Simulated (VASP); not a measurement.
Here is a VASP 6.6.1 calculation.

Contents of INCAR:

```
SYSTEM = AuC18
  PREC = Accurate
  ENCUT = 520
  EDIFF = 1E-7
  ISMEAR = -1
  SIGMA = 0.02
  LREAL = Auto
  LASPH = .TRUE.
  NELM = 150
  ALGO = Normal
  ISIF = 2
  LWAVE = .FALSE.
  LCHARG = .FALSE.
  ISPIN = 2
  MAGMOM = 0 0 0 0 0 0 0 0 0 0 0 0 0 0 0 0 0 0 1
  LORBIT = 11
  LMAXMIX = 4
  GGA = PE
  IBRION = 2
  NSW = 80
  EDIFFG = -0.03
```

File KPOINTS:

```
Automatic mesh
0
G
  2 2 1
  0 0 0
```

The input POSCAR:

```
AuC18
1.0
    7.3980000000      0.0000000000      0.0000000000
   -3.6990000000      6.4068560000      0.0000000000
    0.0000000000      0.0000000000     11.0000000000
C Au
18 1
Direct
    0.0000000000      0.0000000000      0.0909091000
    0.2222222000      0.1111111000      0.0909091000
    0.0000000000      0.3333333000      0.0909091000
    0.2222222000      0.4444444000      0.0909091000
    0.0000000000      0.6666667000      0.0909091000
    0.2222222000      0.7777778000      0.0909091000
    0.3333333000      0.0000000000      0.0909091000
    0.5555556000      0.1111111000      0.0909091000
    0.3333333000      0.3333333000      0.0909091000
    0.5555556000      0.4444444000      0.0909091000
    0.3333333000      0.6666667000      0.0909091000
    0.5555556000      0.7777778000      0.0909091000
    0.6666667000      0.0000000000      0.0909091000
    0.8888889000      0.1111111000      0.0909091000
    0.6666667000      0.3333333000      0.0909091000
    0.8888889000      0.4444444000      0.0909091000
    0.6666667000      0.6666667000      0.0909091000
    0.8888889000      0.7777778000      0.0909091000
    0.6191590000      0.1335933000      0.2836364000
```

Potentials or basis: VASP PAW PBE potentials, release 64 (C, Au).

The run is started by

```console
$ cat potpaw_PBE.64/C/POTCAR potpaw_PBE.64/Au/POTCAR > POTCAR
$ mpirun -np 4 vasp_std > vasp.out
```

**Question.** What does it give for the site moments?

**Answer.** C +0.06, -0.06, -0.03, +0.08, -0.01 (each value once); Au +0.31 μB.

**Question.** Predict the band gap on the k mesh.

**Answer.** 0.22 eV (least direct gap 0.26 eV).

**Question.** What does it give for the energy gained by relaxing?

**Answer.** 25.4 meV/atom.

**Question.** Estimate the net moment.

**Answer.** 1.00 μB per cell.

The path:
```
step  energy change (eV)  largest force (eV/Å)  pressure (GPa)
   1              0.0000                2.0417            1.25
   3             -0.1407                1.3117            1.08
   5             -0.2442                1.0965            0.90
   7             -0.3587                0.7372            0.57
   9             -0.3901                0.4580            0.53
  11             -0.4051                0.3757            0.51
  13             -0.4258                0.3521            0.49
  15             -0.4368                0.3642            0.47
  17             -0.4503                0.2922            0.44
  19             -0.4556                0.1739            0.41
  21             -0.4591                0.1470            0.39
  23             -0.4620                0.1572            0.38
  25             -0.4641                0.1399            0.37
  27             -0.4659                0.1327            0.36
  29             -0.4685                0.1375            0.37
  31             -0.4725                0.1091            0.38
  33             -0.4730                0.2020            0.38
  35             -0.4766                0.1285            0.39
  37             -0.4772                0.1309            0.40
  39             -0.4787                0.0876            0.41
  41             -0.4798                0.0548            0.41
  43             -0.4802                0.0531            0.41
  45             -0.4808                0.0682            0.42
  47             -0.4815                0.0371            0.42
  49             -0.4817                0.0303            0.42
  50             -0.4817                0.0278            0.42
```

Caveat: the k points lie up to 0.49 Å⁻¹ apart; there is no dipole correction, which matters where the two faces differ; spin-orbit coupling is left out, which moves the levels of the heavy elements.

The PBE relaxation behind this (19 atoms in its input) took 90 min of wall time on 4 MPI ranks of Intel Xeon Platinum 8488C (Sapphire Rapids). The host was shared with other jobs.
